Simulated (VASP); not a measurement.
A run of VASP 6.6.1 is set up as follows.

File POSCAR:

```
MgO
1.0
    0.0000000000      2.1021674167      2.1021674167
    2.1547216021      0.0000000000      2.1021674167
    2.1547216021      2.1021674167      0.0000000000
Mg O
1 1
Direct
    0.0000000000      0.0000000000      0.0000000000
    0.5000000000      0.5000000000      0.5000000000
```

Contents of INCAR.step1:

```
SYSTEM = MgO
ALGO = Normal
EDIFF = 1E-5
ENCUT = 920
GGA = PE
GGA_COMPAT = .False.
ISMEAR = 0
LASPH = .True.
LCHARG = .False.
LREAL = .False.
LWAVE = .True.
NBANDS = 15
NELM = 120
PREC = Accurate
SIGMA = 0.01
```

Contents of INCAR.step2:

```
SYSTEM = MgO
ALGO = Normal
EDIFF = 1E-6
ENCUT = 920
GGA_COMPAT = .False.
ISIF = 2
ISMEAR = 0
ISTART = 1
LASPH = .True.
LCHARG = .True.
LELF = .True.
LMIXTAU = .True.
LREAL = .False.
LVHAR = .True.
LWAVE = .False.
METAGGA = R2SCAN
NBANDS = 15
NELM = 120
PREC = Accurate
SIGMA = 0.01
```

KPOINTS

```
k-points
0
Gamma
  10 10 10
  0 0 0
```

Potentials or basis: VASP PAW PBE potentials, release 64 (Mg_sv, O).

The run is started by

```console
$ cat potpaw_PBE.64/Mg_sv/POTCAR potpaw_PBE.64/O/POTCAR > POTCAR
$ cp INCAR.step1 INCAR
$ mpirun -np 1 vasp_std > vasp.out
$ cp INCAR.step2 INCAR
$ mpirun -np 1 vasp_std > vasp.out
```

**Question.** What does it give for the pressure?

**Answer.** -3.2 GPa.

**Question.** What does it give for the band gap on the k mesh?

**Answer.** 5.42 eV.

Stress tensor (GPa, compression positive):
```
-6.07  0.00  0.00
 0.00 -1.70  0.00
 0.00  0.00 -1.70
```

Caveat: the cell differs from its parent crystal (uniaxial x strain +2.5%); the cell stands under tension; the PAW data sets were made with another functional, which shifts forces and pressure a little.

Run time: the r2SCAN single point behind this (2 atoms in its input) took 3.2 min of wall time on one MPI rank of Intel Xeon Platinum 8488C (Sapphire Rapids). The host was shared with other jobs, which can slow a run.
